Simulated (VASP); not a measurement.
# MgSn2N2 (Immm) in VASP: single point with PBE

Aim: the single point of MgSn2N2 with PBE.

All numbers are computed with VASP 6.6.1; they aren't measurements. Logs are shortened: lines on timing, memory, paths and dates and some standing lists are left out, and cuts for length are marked.

### Step 1. The cell of the first run

Symmetry: Immm, No. 71, orthorhombic system. Conventional cell: a = 5.890 Å, b = 6.067 Å, c = 6.234 Å, α = 90.00°, β = 90.00°, γ = 90.00°. Mg (site symmetry mmm) has 2 N at 2.54 Å and 4 Sn at 2.94 to 3.03 Å within 3.4 Å. Within 4.0 Å of Sn (site symmetry mmm) lie 8 N at 3.00 to 3.96 Å and 2 Mg at 3.03 Å and 2 Sn at 3.12 Å. Sn (site symmetry mmm) has 2 Mg at 2.94 Å and 8 N at 3.09 to 3.89 Å and 2 Sn at 3.12 Å within 3.9 Å. Within 1.6 Å of N (site symmetry mm2) lie 1 N at 1.15 Å.

The cell was generated, and may not be a known phase.

### Step 2. Single point, PBE

The input, INCAR:

```
ALGO = Normal
EDIFF = 1E-6
ENCUT = 600
GGA = PE
GGA_COMPAT = False
ISIF = 2
ISMEAR = 0
LASPH = True
LCHARG = False
LREAL = False
LWAVE = False
NBANDS = 28
NELM = 120
PREC = Accurate
SIGMA = 0.15
```

The input, KPOINTS:

```
k-points
0
Gamma
  3 3 3
```

The input, POSCAR:

```
MgSn2N2
1.0
   -2.9449027589      3.0332798422      3.1169223215
    2.9449027589     -3.0332798422      3.1169223215
    2.9449027589      3.0332798422     -3.1169223215
Mg Sn N
1 2 2
Direct
    0.5000000000      0.5000000000      0.0000000000
    0.0000000000      0.5000000000      0.5000000000
    0.5000000000      0.0000000000      0.5000000000
    0.9073897961      0.9073897961      0.0000000000
    0.0926102039      0.0926102039      0.0000000000
```

Potentials or basis: VASP PAW PBE potentials, release 64 (Mg, Sn_d, N).

The run is started by

```console
$ cat potpaw_PBE.64/Mg/POTCAR potpaw_PBE.64/Sn_d/POTCAR potpaw_PBE.64/N/POTCAR > POTCAR
$ mpirun -np 1 vasp_std > vasp.out
```

OUTCAR:

```text
EDIFF = 1E-6
   ENCUT = 600
   GGA = PE
   ISIF = 2
   ISMEAR = 0
   LASPH = True
   LREAL = False
   NELM = 120
   PREC = Accurate

 ion  position               nearest neighbor table
   1  0.500  0.500  0.000-   4 2.54   5 2.54   3 2.94   3 2.94   2 3.03   2 3.03
   2  0.000  0.500  0.500-   1 3.03   1 3.03   3 3.12   3 3.12
   3  0.500  0.000  0.500-   1 2.94   1 2.94   2 3.12   2 3.12
   4  0.907  0.907  0.000-   5 1.15   1 2.54
   5  0.093  0.093  0.000-   4 1.15   1 2.54

  LATTYP: Found a body centered orthorhombic cell.
 ALAT       =     5.8898055178
 B/A-ratio  =     1.0300101873
 C/A-ratio  =     1.0584126461

  Lattice vectors:

 A1 = (  -2.9449027589,   3.0332798422,   3.1169223215)
 A2 = (   2.9449027589,  -3.0332798422,   3.1169223215)
 A3 = (   2.9449027589,   3.0332798422,  -3.1169223215)

Analysis of symmetry for initial positions (statically):
=====================================================================
 Subroutine PRICEL returns:
 Original cell was already a primitive cell.

 Routine SETGRP: Setting up the symmetry group for a
 body centered orthorhombic supercell.

 Subroutine GETGRP returns: Found  8 space group operations
 (whereof  8 operations were pure point group operations)
 out of a pool of  8 trial point group operations.

The static configuration has the point symmetry D_2h.

Analysis of symmetry for dynamics (positions and initial velocities):
=====================================================================
 Subroutine PRICEL returns:
 Original cell was already a primitive cell.

 Routine SETGRP: Setting up the symmetry group for a
 body centered orthorhombic supercell.

 Subroutine GETGRP returns: Found  8 space group operations
 (whereof  8 operations were pure point group operations)
 out of a pool of  8 trial point group operations.

The dynamic configuration has the point symmetry D_2h.

 Subroutine INISYM returns: Found  8 space group operations
 (whereof  8 operations are pure point group operations),
 and found     1 'primitive' translations

----------------------------------------------------------------------------------------

                                     Primitive cell

  volume of cell :     111.3703

[... 75 lines left out ...]
   ENCUT  =  600.0 eV  44.10 Ry    6.64 a.u.  10.49 10.49 10.49*2*pi/ulx,y,z
   NELM   =    120;   NELMIN=  2; NELMDL= -5     # of ELM steps
   EDIFF  = 0.1E-05   stopping-criterion for ELM
   LREAL  =      F    real-space projection
   EDIFFG = 0.1E-04   stopping-criterion for IOM
   NSW    =      0    number of steps for IOM
   IBRION =     -1    ionic relax: 0-MD 1-quasi-New 2-CG
   NFREE  =      0    steps in history (QN), initial steepest desc. (CG)
   ISIF   =      2    stress and relaxation
   ISYM   =      2    0-nonsym 1-usesym 2-fastsym
   POTIM  = 0.5000    time-step for ionic-motion
   TEBEG  =    0.0;   TEEND  =   0.0 temperature during run
   PSTRESS=    0.0 pullay stress
   NELECT =      40.0000    total number of electrons
   NUPDOWN=      -1.0000    fix difference up-down
   EMIN   =  10.00;   EMAX   =-10.00  energy-range for DOS
   EFERMI =   0.00;   METHOD = LEGACY
   ISMEAR =     0;   SIGMA  =   0.15  broadening in eV -4-tet -1-fermi 0-gaus
   EFERMI_NEDOS =   21; number of points for ismear=-14 and -15
   IALGO  =     38    algorithm
   IMIX   =      4    mixing-type and parameters
     AMIX     =   0.40;   BMIX     =  1.00
     AMIX_MAG =   1.60;   BMIX_MAG =  1.00
  volume/ion in A,a.u.               =      22.27       150.31
  Fermi-wavevector in a.u.,A,eV,Ry     =   1.163693  2.199061 18.424751  1.354181
  Thomas-Fermi vector in A             =   2.300240
   LORBIT       =      0    0 simple, 1 ext, 2 COOP (PROOUT), +10 PAW based schemes
   GGA     = PE    functional components
   LHFCALC =     F    Hartree Fock is set to
   AEXX    =    0.0000 exact exchange contribution
   IVDW    =     0    specifies the selected vdW correction
   LEPSILON=     F    determine dielectric tensor
   LRPA    =     F    only Hartree local field effects (RPA)
 non-spin polarized calculation
 Gauss-broadening in eV      SIGMA  =   0.15
  energy-cutoff  :      600.00
  volume of cell :      111.37
 maximum number of plane-waves:      3743
 NGX is ok and might be reduce to    42

 number of electron      40.0000003 magnetization

 Free energy of the ion-electron system (eV)
  ---------------------------------------------------
  ext. energy  EPLUGINS =         0.00000000
  ---------------------------------------------------
  free energy    TOTEN  =       -23.77115710 eV

  energy without entropy =      -23.73452961  energy(sigma->0) =      -23.75284335

 E-fermi :   4.8600     XC(G=0):  -9.2006

 val. band max:        4.8570905525   @ k =   0.0000   0.0000   0.0000
 cond. band min:       4.8757868393   @ k =   0.0000   0.0000   0.0000
 fundamental gap:      0.0186962868
 Fermi energy:         4.8599992283

 k-point     1 :       0.0000    0.0000    0.0000
  band No.  band energies     occupation
      1     -19.0464      2.00000
      2     -16.8666      2.00000
      3     -16.7875      2.00000
      4     -16.7601      2.00000
      5     -16.7422      2.00000
      6     -16.7199      2.00000
[... 237 lines left out ...]
     27       9.6646      0.00000
     28      11.7274      0.00000

------------------------ aborting loop because EDIFF is reached ----------------------------------------

  FORCE on cell =-STRESS in cart. coord.  units (eV):
  Direction    XX          YY          ZZ          XY          YZ          ZX
  --------------------------------------------------------------------------------------
  -------------------------------------------------------------------------------------
  Total        0.2215369     -0.1514904      0.6914164     -0.0000000      0.0000000      0.0000000
  in kB        3.1870377     -2.1793465      9.9467423     -0.0000000      0.0000000      0.0000000
  external PRESSURE =       3.6514778 kB  Pullay stress =       0.0000000 kB

 VOLUME and BASIS-vectors are now :
 -----------------------------------------------------------------------------
  energy-cutoff  :      600.00
  volume of cell :      111.37
      direct lattice vectors                 reciprocal lattice vectors
    -2.944902759  3.033279842  3.116922322     0.000000000  0.164838072  0.160414649
     2.944902759 -3.033279842  3.116922322     0.169784893  0.000000000  0.160414649
     2.944902759  3.033279842 -3.116922322     0.169784893  0.164838072  0.000000000

 POSITION                                       TOTAL-FORCE (eV/Angst)
 -----------------------------------------------------------------------------------
      0.00000      0.00000      3.11692         0.000000     -0.000000     -0.000000
      2.94490      0.00000      0.00000         0.000000     -0.000000     -0.000000
      0.00000      3.03328      0.00000         0.000000     -0.000000     -0.000000
      0.00000      0.00000      5.65653         0.000000      0.000000     -0.844463
      0.00000      0.00000      0.57732        -0.000000     -0.000000      0.844463
 -----------------------------------------------------------------------------------
    total drift:                               -0.000000     -0.000000      0.000000

  FREE ENERGIE OF THE ION-ELECTRON SYSTEM (eV)
  ---------------------------------------------------
  free  energy   TOTEN  =       -23.7711571000 eV

  energy  without entropy=      -23.7345296084  energy(sigma->0) =      -23.75284335
```

OSZICAR:

```text
N       E                     dE             d eps       ncg     rms          rms(c)
DAV:   1     0.378420285629E+03    0.37842E+03   -0.20253E+04   452   0.195E+03
DAV:   2     0.343072626251E+02   -0.34411E+03   -0.33317E+03   448   0.511E+02
DAV:   3    -0.219070462910E+02   -0.56214E+02   -0.55257E+02   588   0.170E+02
DAV:   4    -0.248733939744E+02   -0.29663E+01   -0.29157E+01   524   0.400E+01
DAV:   5    -0.249590921834E+02   -0.85698E-01   -0.85351E-01   544   0.730E+00    0.872E+00
DAV:   6    -0.244615772552E+02    0.49751E+00   -0.20411E+01   560   0.132E+01    0.591E+00
DAV:   7    -0.239007997114E+02    0.56078E+00   -0.13036E+00   616   0.769E+00    0.364E+00
DAV:   8    -0.240231947592E+02   -0.12240E+00   -0.36836E+00   600   0.672E+00    0.344E+00
DAV:   9    -0.237690552143E+02    0.25414E+00   -0.26946E+00   588   0.479E+00    0.385E-01
DAV:  10    -0.237727676369E+02   -0.37124E-02   -0.58508E-02   496   0.110E+00    0.274E-01
DAV:  11    -0.237711607006E+02    0.16069E-02   -0.96912E-03   596   0.526E-01    0.542E-02
DAV:  12    -0.237711613728E+02   -0.67222E-06   -0.78886E-04   512   0.216E-01    0.275E-02
DAV:  13    -0.237711728940E+02   -0.11521E-04   -0.14912E-04   608   0.609E-02    0.286E-02
DAV:  14    -0.237711576828E+02    0.15211E-04   -0.48410E-05   612   0.359E-02    0.966E-03
DAV:  15    -0.237711571000E+02    0.58278E-06   -0.62837E-06   536   0.142E-02
   1 F= -.23771157E+02 E0= -.23752843E+02  d E =-.366275E-01
```

stdout:

```text
POSCAR found type information on POSCAR MgSnN
 POSCAR found :  3 types and       5 ions
 scaLAPACK will be used
 LDA part: xc-table for (Slater+PW92), standard interpolation
 POSCAR, INCAR and KPOINTS ok, starting setup
 FFT: planning ... GRIDC
 FFT: planning ... GRID_SOFT
 FFT: planning ... GRID
 WAVECAR not read
 entering main loop
```

Run time: 35 s. Hardware: 1 thread of Intel Xeon 8481C, shared host; peak memory 0.26 GiB.

What came out:

* Free energy: -23.7712 eV
* Pressure: 0.4 GPa
* Largest force: 0.844 eV/Å
* Band gap on the k mesh: zero (bands 20 and 21 overlap by 0.10 eV)

Forces on the atoms (eV/Å):
```
Mg   0.000  0.000  0.000
Sn   0.000  0.000  0.000
Sn   0.000  0.000  0.000
N    0.000  0.000 -0.844
N    0.000  0.000  0.844
```

Stress tensor (GPa, compression positive):
```
 0.32  0.00  0.00
 0.00 -0.22  0.00
 0.00  0.00  0.99
```

Caveat: the k points lie up to 0.49 Å⁻¹ apart; the standard files for N, O and F lose accuracy on very short bonds; semilocal functionals underestimate gaps, and a narrow one can read as zero; spin-orbit coupling is left out, which moves the levels of the heavy elements.
